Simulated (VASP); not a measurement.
# Ni (Im-3m) in VASP: a series of runs

Runs on Ni. Level: PBE. Tasks: single point.

All numbers are computed with VASP 6.6.1; they aren't measurements. Logs are shortened: lines on timing, memory, paths and dates and some standing lists are left out, and cuts for length are marked.

**1. The cell of the first run**

Symmetry: Im-3m, No. 229, cubic system. The conventional cell has a = 2.764 Å, b = 2.764 Å, c = 2.764 Å, α = 90.00°, β = 90.00°, γ = 90.00°. Ni (site symmetry m-3m) has 14 Ni at 2.39 to 2.76 Å within 3.2 Å.

**2. Single point, PBE, collinear spin, ferromagnetic start (volume scaled by 0.96)**

The input, INCAR:

```
ALGO     = Normal         # electronic algorithm
EDIFF    = 1E-7           # SCF threshold, eV
ENCUT    = 520            # plane-wave cutoff, eV
GGA      = PE             # functional
ISIF     = 2              # what is computed and relaxed
ISMEAR   = -1             # smearing method
ISPIN    = 2              # spin polarisation
LASPH    = T              # aspherical terms in the spheres
LCHARG   = F              # write CHGCAR
LMAXMIX  = 4              # l up to which the mixer works
LORBIT   = 11             # projections on sites
LREAL    = F              # projectors in reciprocal space
LWAVE    = F              # write WAVECAR
MAGMOM   = 1.5            # initial moments
NBANDS   = 15             # bands
NELM     = 150            # most SCF steps
PREC     = Accurate       # precision mode
SIGMA    = 0.08           # smearing width, eV
```

The input, KPOINTS:

```
k-points
0
Gamma
  18 18 18
```

The input, POSCAR:

```
Ni
1.0
   -1.3819861724      1.3819861724      1.3819861724
    1.3819861724     -1.3819861724      1.3819861724
    1.3819861724      1.3819861724     -1.3819861724
Ni
1
Direct
    0.0000000000      0.0000000000      0.0000000000
```

Potentials or basis: VASP PAW PBE potentials, release 64 (Ni).

The run is started by

```sh
> cat potpaw_PBE.64/Ni/POTCAR > POTCAR
> mpirun -np 1 vasp_std > vasp.out
```

OUTCAR:

```text
EDIFF = 1E-7
   ENCUT = 520
   GGA = PE
   ISIF = 2
   ISMEAR = -1
   ISPIN = 2
   LASPH = T
   LORBIT = 11
   LREAL = F
   NELM = 150
   PREC = Accurate

 ion  position               nearest neighbor table
   1  0.000  0.000  0.000-

  LATTYP: Found a body centered cubic cell.
 ALAT       =     2.7639723448

  Lattice vectors:

 A1 = (  -1.3819861724,   1.3819861724,   1.3819861724)
 A2 = (   1.3819861724,  -1.3819861724,   1.3819861724)
 A3 = (   1.3819861724,   1.3819861724,  -1.3819861724)

Analysis of symmetry for initial positions (statically):
=====================================================================
 Subroutine PRICEL returns:
 Original cell was already a primitive cell.

 Routine SETGRP: Setting up the symmetry group for a
 body centered cubic supercell.

 Subroutine GETGRP returns: Found 48 space group operations
 (whereof 48 operations were pure point group operations)
 out of a pool of 48 trial point group operations.

The static configuration has the point symmetry O_h .

Analysis of symmetry for dynamics (positions and initial velocities):
=====================================================================
 Subroutine PRICEL returns:
 Original cell was already a primitive cell.

 Routine SETGRP: Setting up the symmetry group for a
 body centered cubic supercell.

 Subroutine GETGRP returns: Found 48 space group operations
 (whereof 48 operations were pure point group operations)
 out of a pool of 48 trial point group operations.

The dynamic configuration has the point symmetry O_h .

Analysis of structural, dynamic, and magnetic symmetry:
=====================================================================
 Subroutine PRICEL returns:
 Original cell was already a primitive cell.

 Routine SETGRP: Setting up the symmetry group for a
 body centered cubic supercell.

 Subroutine GETGRP returns: Found 48 space group operations
 (whereof 48 operations were pure point group operations)
 out of a pool of 48 trial point group operations.

The overall configuration has the point symmetry O_h .

 Subroutine INISYM returns: Found 48 space group operations
 (whereof 48 operations are pure point group operations),
 and found     1 'primitive' translations

----------------------------------------------------------------------------------------

                                     Primitive cell

  volume of cell :      10.5577

  direct lattice vectors                    reciprocal lattice vectors
    -1.381986172  1.381986172  1.381986172     0.000000000  0.361798121  0.361798121
     1.381986172 -1.381986172  1.381986172     0.361798121  0.000000000  0.361798121
     1.381986172  1.381986172 -1.381986172     0.361798121  0.361798121  0.000000000

  length of vectors
     2.393670266  2.393670266  2.393670266     0.511659809  0.511659809  0.511659809

  position of ions in fractional coordinates (direct lattice)
     0.000000000  0.000000000  0.000000000

  ion indices of the primitive-cell ions
   primitive index   ion index
                 1           1

----------------------------------------------------------------------------------------

 KPOINTS: k-points

Automatic generation of k-mesh.
 Grid dimensions read from file:
 generate k-points for:   18   18   18

 Generating k-lattice:

  Cartesian coordinates                     Fractional coordinates (reciprocal lattice)
     0.000000000  0.020099896  0.020099896     0.055555556  0.000000000  0.000000000
     0.020099896  0.000000000  0.020099896     0.000000000  0.055555556  0.000000000
     0.020099896  0.020099896  0.000000000     0.000000000  0.000000000  0.055555556

  Length of vectors
     0.028425545  0.028425545  0.028425545

  Shift w.r.t. Gamma in fractional coordinates (k-lattice)
     0.000000000  0.000000000  0.000000000

 Subroutine IBZKPT returns following result:
 ===========================================

 Found    195 irreducible k-points:

 Following reciprocal coordinates:
            Coordinates               Weight
  0.000000  0.000000  0.000000      1.000000
  0.055556  0.000000  0.000000     12.000000
  0.111111  0.000000  0.000000     12.000000
  0.166667  0.000000  0.000000     12.000000
  0.222222  0.000000  0.000000     12.000000
  0.277778  0.000000  0.000000     12.000000
[... 16 lines left out ...]
  0.333333  0.111111  0.000000     48.000000
  0.388889  0.111111  0.000000     48.000000
 [... further k-points ...]
   k-points           NKPTS =    195   k-points in BZ     NKDIM =    195   number of bands    NBANDS=     15
   number of dos      NEDOS =    301   number of ions     NIONS =      1
   total plane-waves  NPLWV =   5832
   dimension x,y,z NGX =    18 NGY =   18 NGZ =   18
   dimension x,y,z NGXF=    36 NGYF=   36 NGZF=   36
   ions per type =               1
   NGX,Y,Z   is equivalent  to a cutoff of  12.50, 12.50, 12.50 a.u.
   NGXF,Y,Z  is equivalent  to a cutoff of  25.00, 25.00, 25.00 a.u.
 SYSTEM =  unknown system
   PREC   = accura    normal or accurate (medium, high low for compatibility)
   ISTART =      0    job   : 0-new  1-cont  2-samecut
   ICHARG =      2    charge: 1-file 2-atom 10-const
   ISPIN  =      2    spin polarized calculation?
   LNONCOLLINEAR =      F non collinear calculations
   LSORBIT =      F    spin-orbit coupling
   LASPH  =      T    aspherical Exc in radial PAW
   ENCUT  =  520.0 eV  38.22 Ry    6.18 a.u.   4.45  4.45  4.45*2*pi/ulx,y,z
   NELM   =    150;   NELMIN=  2; NELMDL= -5     # of ELM steps
   EDIFF  = 0.1E-06   stopping-criterion for ELM
   LREAL  =      F    real-space projection
   EDIFFG = 0.1E-05   stopping-criterion for IOM
   NSW    =      0    number of steps for IOM
   IBRION =     -1    ionic relax: 0-MD 1-quasi-New 2-CG
   NFREE  =      0    steps in history (QN), initial steepest desc. (CG)
   ISIF   =      2    stress and relaxation
   ISYM   =      2    0-nonsym 1-usesym 2-fastsym
   POTIM  = 0.5000    time-step for ionic-motion
   TEBEG  =    0.0;   TEEND  =   0.0 temperature during run
   PSTRESS=    0.0 pullay stress
   NELECT =      10.0000    total number of electrons
   NUPDOWN=      -1.0000    fix difference up-down
   EMIN   =  10.00;   EMAX   =-10.00  energy-range for DOS
   EFERMI =   0.00;   METHOD = LEGACY
   ISMEAR =    -1;   SIGMA  =   0.08  broadening in eV -4-tet -1-fermi 0-gaus
   EFERMI_NEDOS =   21; number of points for ismear=-14 and -15
   IALGO  =     38    algorithm
   IMIX   =      4    mixing-type and parameters
     AMIX     =   0.40;   BMIX     =  1.00
     AMIX_MAG =   1.60;   BMIX_MAG =  1.00
  volume/ion in A,a.u.               =      10.56        71.25
  Fermi-wavevector in a.u.,A,eV,Ry     =   1.607747  3.038202 35.169040  2.584852
  Thomas-Fermi vector in A             =   2.703727
   LORBIT       =     11    0 simple, 1 ext, 2 COOP (PROOUT), +10 PAW based schemes
   GGA     = PE    functional components
   LHFCALC =     F    Hartree Fock is set to
   AEXX    =    0.0000 exact exchange contribution
   IVDW    =     0    specifies the selected vdW correction
   LEPSILON=     F    determine dielectric tensor
   LRPA    =     F    only Hartree local field effects (RPA)
 spin polarized calculation
  energy-cutoff  :      520.00
  volume of cell :       10.56
 maximum number of plane-waves:       321
 NGX is ok and might be reduce to    18
   NGX =  9   NGY =  9   NGZ =  9

 number of electron      10.0000006 magnetization       0.5234867

 Free energy of the ion-electron system (eV)
  ---------------------------------------------------
  ext. energy  EPLUGINS =         0.00000000
  ---------------------------------------------------
  free energy    TOTEN  =        -5.38249920 eV

  energy without entropy =       -5.34614596  energy(sigma->0) =       -5.36432258

 E-fermi :   9.6757     XC(G=0): -13.4291

 val. band max:        9.6747134290   @ k =   0.5000   0.0000   0.0000
 cond. band min:       9.6802560940   @ k =  -0.4444   0.5000   0.3333
 fundamental gap:      0.0055426650
 Fermi energy:         9.6756720666

 spin component 1

 k-point     1 :       0.0000    0.0000    0.0000
  band No.  band energies     occupation
      1       0.5822      1.00000
      2       7.3322      1.00000
      3       7.3322      1.00000
      4       7.3322      1.00000
      5       8.7856      0.99999
      6       8.7856      0.99999
      7      36.4471      0.00000
      8      36.4471      0.00000
      9      36.4471      0.00000
     10      41.5505      0.00000
     11      41.5505      0.00000
     12      42.8378      0.00000
     13      42.8378      0.00000
     14      42.8378      0.00000
     15      43.4882      0.00000

 k-point     2 :       0.0556    0.0000    0.0000
  band No.  band energies     occupation
      1       0.7131      1.00000
      2       7.3016      1.00000
      3       7.3302      1.00000
      4       7.3927      1.00000
      5       8.7542      0.99999
      6       8.7880      0.99998
      7      35.3896      0.00000
      8      36.2129      0.00000
      9      36.2807      0.00000
     10      40.5547      0.00000
     11      40.8850      0.00000
     12      40.8998      0.00000
     13      42.3319      0.00000
     14      43.9098      0.00000
     15      44.4231      0.00000
[... 365 lines left out ...]
      3       7.6269      1.00000
      4       8.6310      1.00000
      5       9.0249      0.99971
      6      10.1946      0.00152
      7      19.3432      0.00000
      8      26.7103      0.00000
      9      30.2440      0.00000
     10      35.7818      0.00000
     11      40.5658      0.00000
     12      43.3445      0.00000
     13      49.5048      0.00000
     14      53.7985      0.00000
     15      55.0664      0.00000

 k-point    24 :       0.3889    0.1111    0.0000
  band No.  band energies     occupation
      1       5.1233      1.00000
      2       6.4347      1.00000
      3       8.0411      1.00000
      4       8.6786      1.00000
      5       9.1334      0.99886
      6      11.0150      0.00000
      7      17.3627      0.00000
      8      26.2866      0.00000
      9      29.7301      0.00000
     10      35.6614      0.00000
     11      40.5342      0.00000
     12      44.0873      0.00000
     13      49.8352      0.00000
     14      53.3762      0.00000
     15      55.8621      0.00000

 [... further k-points ...]

 spin component 2

 k-point     1 :       0.0000    0.0000    0.0000
  band No.  band energies     occupation
      1       0.5729      1.00000
      2       7.9580      1.00000
      3       7.9580      1.00000
      4       7.9580      1.00000
      5       9.2569      0.99470
      6       9.2569      0.99470
      7      36.3566      0.00000
      8      36.3566      0.00000
      9      36.3566      0.00000
     10      41.4870      0.00000
     11      41.4870      0.00000
     12      43.0160      0.00000
     13      43.0160      0.00000
     14      43.0160      0.00000
     15      43.6347      0.00000

 k-point     2 :       0.0556    0.0000    0.0000
  band No.  band energies     occupation
      1       0.7039      1.00000
      2       7.9254      1.00000
      3       7.9545      1.00000
      4       8.0204      1.00000
      5       9.2240      0.99648
      6       9.2594      0.99453
      7      35.3281      0.00000
      8      36.1276      0.00000
      9      36.2076      0.00000
     10      40.5642      0.00000
     11      41.0146      0.00000
     12      41.0667      0.00000
     13      42.3078      0.00000
     14      44.0411      0.00000
     15      44.5235      0.00000
[... 365 lines left out ...]
      3       7.9459      1.00000
      4       9.1692      0.99822
      5       9.5349      0.85311
      6      10.7234      0.00000
      7      19.5488      0.00000
      8      26.7803      0.00000
      9      30.3045      0.00000
     10      35.8323      0.00000
     11      40.6365      0.00000
     12      43.3619      0.00000
     13      49.5330      0.00000
     14      54.0859      0.00000
     15      55.1157      0.00000

 k-point    24 :       0.3889    0.1111    0.0000
  band No.  band energies     occupation
      1       5.4498      1.00000
      2       6.9962      1.00000
      3       8.3560      1.00000
      4       9.2131      0.99693
      5       9.6652      0.53260
      6      11.4003      0.00000
      7      17.6311      0.00000
      8      26.3551      0.00000
      9      29.7826      0.00000
     10      35.7220      0.00000
     11      40.6109      0.00000
     12      44.0765      0.00000
     13      49.9396      0.00000
     14      53.4795      0.00000
     15      56.8960      0.00000

 [... further k-points ...]

------------------------ aborting loop because EDIFF is reached ----------------------------------------

  FORCE on cell =-STRESS in cart. coord.  units (eV):
  Direction    XX          YY          ZZ          XY          YZ          ZX
  --------------------------------------------------------------------------------------
  -------------------------------------------------------------------------------------
  Total        0.5512179      0.5512179      0.5512179      0.0000000      0.0000000      0.0000000
  in kB       83.6494010     83.6494010     83.6494010      0.0000000      0.0000000      0.0000000
  external PRESSURE =      83.6494010 kB  Pullay stress =       0.0000000 kB

 VOLUME and BASIS-vectors are now :
 -----------------------------------------------------------------------------
  energy-cutoff  :      520.00
  volume of cell :       10.56
      direct lattice vectors                 reciprocal lattice vectors
    -1.381986172  1.381986172  1.381986172     0.000000000  0.361798121  0.361798121
     1.381986172 -1.381986172  1.381986172     0.361798121  0.000000000  0.361798121
     1.381986172  1.381986172 -1.381986172     0.361798121  0.361798121  0.000000000

 POSITION                                       TOTAL-FORCE (eV/Angst)
 -----------------------------------------------------------------------------------
      0.00000      0.00000      0.00000         0.000000      0.000000      0.000000
 -----------------------------------------------------------------------------------
    total drift:                                0.000000      0.000000      0.000000

  FREE ENERGIE OF THE ION-ELECTRON SYSTEM (eV)
  ---------------------------------------------------
  free  energy   TOTEN  =        -5.3824992007 eV

  energy  without entropy=       -5.3461459620  energy(sigma->0) =       -5.36432258

 total charge

# of ion       s       p       d       tot
------------------------------------------
    1        0.504   0.516   8.348   9.369

 magnetization (x)

# of ion       s       p       d       tot
------------------------------------------
    1       -0.004  -0.016   0.549   0.529
```

Wall time 44 s (1 thread of Intel Xeon 6975P-C, shared host); peak memory 0.17 GiB.

What came out:

| Quantity | Value |
| --- | --- |
| Free energy | -5.3825 eV |
| Pressure | 8.4 GPa |
| Net moment | 0.52 μB per cell |
| Site moments | Ni +0.53 μB |
| Valence electrons inside the program's atomic spheres | Ni 9.37 |

**3. Single point, PBE, collinear spin, ferromagnetic start (volume scaled by 1.02)**

Edit INCAR of step 2 so:

```diff
@@ -1,3 +1,3 @@
 ALGO     = Normal         # electronic algorithm
-EDIFF    = 1E-7           # SCF threshold, eV
+EDIFF    = 1E-6           # SCF threshold, eV
 ENCUT    = 520            # plane-wave cutoff, eV
@@ -8,3 +8,4 @@
 LASPH    = T              # aspherical terms in the spheres
-LCHARG   = F              # write CHGCAR
+LCHARG   = T              # write CHGCAR
+LELF     = T              # ELF
 LMAXMIX  = 4              # l up to which the mixer works
@@ -12,2 +13,3 @@
 LREAL    = F              # projectors in reciprocal space
+LVHAR    = T            
 LWAVE    = F              # write WAVECAR
```

KPOINTS is that of step 2.

The input, POSCAR:

```
Ni
1.0
   -1.4101977278      1.4101977278      1.4101977278
    1.4101977278     -1.4101977278      1.4101977278
    1.4101977278      1.4101977278     -1.4101977278
Ni
1
Direct
    0.0000000000      0.0000000000      0.0000000000
```

Potentials or basis: VASP PAW PBE potentials, release 64 (Ni).

The run is started by

```sh
> cat potpaw_PBE.64/Ni/POTCAR > POTCAR
> mpirun -np 1 vasp_std > vasp.out
```

Wall time 38 s (1 thread of Intel Xeon 6975P-C, shared host); peak memory 0.16 GiB.

Results (log left out):

```
Free energy                                           : -5.3909 eV
Pressure                                              : -3.5 GPa
Net moment                                            : 0.56 μB per cell
Site moments                                          : Ni +0.57 μB
Valence electrons inside the program's atomic spheres : Ni 9.26
```

Levels at points of the mesh, in eV from the Fermi level:
Spin up:
```csv
k point,band 2,band 3,band 4,band 5,band 6,band 7,band 8,band 9
"(0.00, 0.00, 0.00)",-2.23,-2.23,-2.23,-0.89,-0.89,26.13,26.13,26.13
"(0.50, 0.00, 0.00)",-3.10,-0.97,-0.75,-0.10,0.31,6.24,18.82,19.58
"(0.50, 0.50, 0.50)",-4.03,-0.31,-0.31,-0.31,9.59,9.59,9.59,15.36
```
Spin down:
| k point | band 1 | band 2 | band 3 | band 4 | band 5 | band 6 | band 7 | band 8 | band 9 | band 10 |
| --- | --- | --- | --- | --- | --- | --- | --- | --- | --- | --- |
| (0.00, 0.00, 0.00) | -8.71 | -1.56 | -1.56 | -1.56 | -0.38 | -0.38 | 26.02 | 26.02 | 26.02 | 30.74 |
| (0.50, 0.00, 0.00) | -4.09 | -2.49 | -0.39 | -0.22 | 0.27 | 0.67 | 6.58 | 18.76 | 19.68 | 23.45 |
| (0.50, 0.50, 0.50) | -3.68 | -3.68 | 0.45 | 0.45 | 0.45 | 9.61 | 9.61 | 9.61 | 15.46 | 15.46 |

**4. Single point, PBE, collinear spin, ferromagnetic start (volume scaled by 1.04)**

The input, INCAR:

```
ALGO = Normal
EDIFF = 1E-6
ENCUT = 520
GGA = PE
ISIF = 2
ISMEAR = -1
ISPIN = 2
LASPH = T
LCHARG = T
LELF = T
LMAXMIX = 4
LORBIT = 11
LREAL = F
LVHAR = T
LWAVE = F
MAGMOM = 1.5
NBANDS = 15
NELM = 150
PREC = Accurate
SIGMA = 0.08
```

KPOINTS is that of step 3.

The input, POSCAR:

```
Ni
1.0
   -1.4193551125      1.4193551125      1.4193551125
    1.4193551125     -1.4193551125      1.4193551125
    1.4193551125      1.4193551125     -1.4193551125
Ni
1
Direct
    0.0000000000      0.0000000000      0.0000000000
```

The run is started by

```sh
> cat potpaw_PBE.64/Ni/POTCAR > POTCAR
> mpirun -np 1 vasp_std > vasp.out
```

Run time: 37 s. Hardware: 1 thread of Intel Xeon 6975P-C, shared host; peak memory 0.16 GiB.

The run converged. Its results:

- Free energy: -5.3837 eV
- Pressure: -6.6 GPa
- Net moment: 0.57 μB per cell
- Site moments: Ni +0.58 μB
- Valence electrons inside the program's atomic spheres: Ni 9.23

Levels at points of the mesh, in eV from the Fermi level:
Spin up:
```tsv
k point	band 3	band 4	band 5	band 6	band 7	band 8
(0.00, 0.00, 0.00)	-2.19	-2.19	-0.89	-0.89	25.92	25.92
(0.50, 0.00, 0.00)	-0.96	-0.75	-0.12	0.33	6.09	18.64
(0.50, 0.50, 0.50)	-0.33	-0.33	-0.33	9.47	9.47	9.47
```
Spin down:
| k point | band 1 | band 2 | band 3 | band 4 | band 5 | band 6 | band 7 | band 8 | band 9 | band 10 |
| --- | --- | --- | --- | --- | --- | --- | --- | --- | --- | --- |
| (0.00, 0.00, 0.00) | -8.59 | -1.51 | -1.51 | -1.51 | -0.36 | -0.36 | 25.81 | 25.81 | 25.81 | 30.41 |
| (0.50, 0.00, 0.00) | -3.99 | -2.42 | -0.38 | -0.21 | 0.29 | 0.65 | 6.44 | 18.57 | 19.39 | 23.17 |
| (0.50, 0.50, 0.50) | -3.57 | -3.57 | 0.44 | 0.44 | 0.44 | 9.49 | 9.49 | 9.49 | 15.27 | 15.27 |

**5. Summary**

```tsv
cell	gap on the mesh (eV)	pressure (GPa)	moment (μB)
a = 2.394 Å, angles 109.5°, 1 atom	none	8.4	0.52
a = 2.443 Å, angles 109.5°, 1 atom	none	-3.5	0.56
a = 2.458 Å, angles 109.5°, 1 atom	none	-6.6	0.57
```

Alike in all rows: task single point; level PBE; potentials or basis VASP PAW PBE potentials, release 64 (Ni); spin collinear, ferromagnetic start; k mesh 18 × 18 × 18; cutoff (eV) 520; smearing fermi-dirac 0.08 eV.

Absolute energies hang on the potentials; compare differences alone.
